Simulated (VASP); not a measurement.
Here is a VASP 6.6.1 calculation.

The input INCAR:

```
SYSTEM = LiNbO3
PREC     = Accurate       ! precision mode
ENCUT    = 520            ! plane-wave cutoff, eV
EDIFF    = 1E-6           ! SCF threshold, eV
ISMEAR   = 0              ! smearing method
SIGMA    = 0.05           ! smearing width, eV
LREAL    = Auto         
LASPH    = .True.         ! aspherical terms in the spheres
NELM     = 100            ! most SCF steps
ALGO     = Normal         ! electronic algorithm
ISIF     = 2              ! what is computed and relaxed
LWAVE    = .False.        ! write WAVECAR
LCHARG   = .False.        ! write CHGCAR
NBANDS   = 84             ! bands
```

File KPOINTS:

```
regular mesh
0
Gamma
  5 5 3
  0 0 0
```

File POSCAR:

```
LiNbO3
1.0
   -5.1456823027      0.0000000000      0.0000000000
   -2.5728411514     -4.4562915940      0.0000000000
   -7.0750558822     -4.0847854180      9.2395853001
Li Nb O
4 4 12
Direct
   -0.2334678835     -0.2334678835      0.9516722974
    0.5581821165      0.5581821165      0.4516722974
   -0.0441876765     -0.0441876765      0.3815277026
    0.1641623235      0.1641623235      0.8815277026
    0.0588441135      0.0588441135      0.6327748862
    0.8504941135      0.8504941135      0.1327748862
   -0.3364996735     -0.3364996735      0.7004251138
    0.4551503265      0.4551503265      0.2004251138
    0.4218949711      0.6855053689      0.2849167856
   -0.3697550289     -0.1061446311      0.7849167856
    0.0257069912      0.4218949711      0.2849167856
    0.2340569912     -0.3697550289      0.7849167856
    0.6855053689      0.0257069912      0.2849167856
   -0.1061446311      0.2340569912      0.7849167856
    0.8837494689      0.6201390711      0.0482832144
    0.0920994689     -0.1715109289      0.5482832144
    0.2799374488      0.8837494689      0.0482832144
    0.4882874488      0.0920994689      0.5482832144
    0.6201390711      0.2799374488      0.0482832144
   -0.1715109289      0.4882874488      0.5482832144
```

Potentials or basis: VASP PAW LDA potentials, release 64 (Li_sv, Nb_sv, O).

Command:

```sh
$ cat potpaw_LDA.64/Li_sv/POTCAR potpaw_LDA.64/Nb_sv/POTCAR potpaw_LDA.64/O/POTCAR > POTCAR
$ mpirun -np 1 vasp_std > vasp.out
```

Question: Predict the largest force.

Answer: 14.754 eV/Å.

Question: Predict the band gap on the k mesh.

Answer: 3.67 eV (least direct gap 3.68 eV).

Forces on the atoms (eV/Å):
```
Li    9.375  -2.566 -11.100
Li   -0.002  -0.001   0.034
Li    0.001  -0.004   0.003
Li   -0.564  -0.444  -1.786
Nb    0.049   0.048   0.115
Nb    0.217  -0.395   2.350
Nb   -0.025  -0.096   0.284
Nb    0.648   0.572   1.172
O    -0.081   0.016  -0.060
O     0.136   0.031  -0.315
O    -0.097  -0.025   0.029
O     0.106   0.179  -0.102
O     0.008  -0.006   0.038
O    -0.156   0.198   0.108
O    -8.828   1.856   9.366
O     0.009   0.070  -0.078
O     0.296   0.099  -0.057
O    -0.044  -0.023  -0.056
O    -1.073   0.513   0.112
O     0.026  -0.023  -0.057
```

Caveat: the cell differs from its parent crystal (the part above a cut slid along it); atoms lie so close that the PAW spheres overlap strongly, which falsifies energies and pressures; forces of over 1 eV/Å act on the atoms, so gaps and moduli don't describe the material at rest. A k mesh can miss the band edges.

Run time: the LDA single point behind this (20 atoms in its input) took 15 min (wall time) on one MPI rank of Intel Xeon 6975P-C (Granite Rapids). The host was shared, so the time is rough.
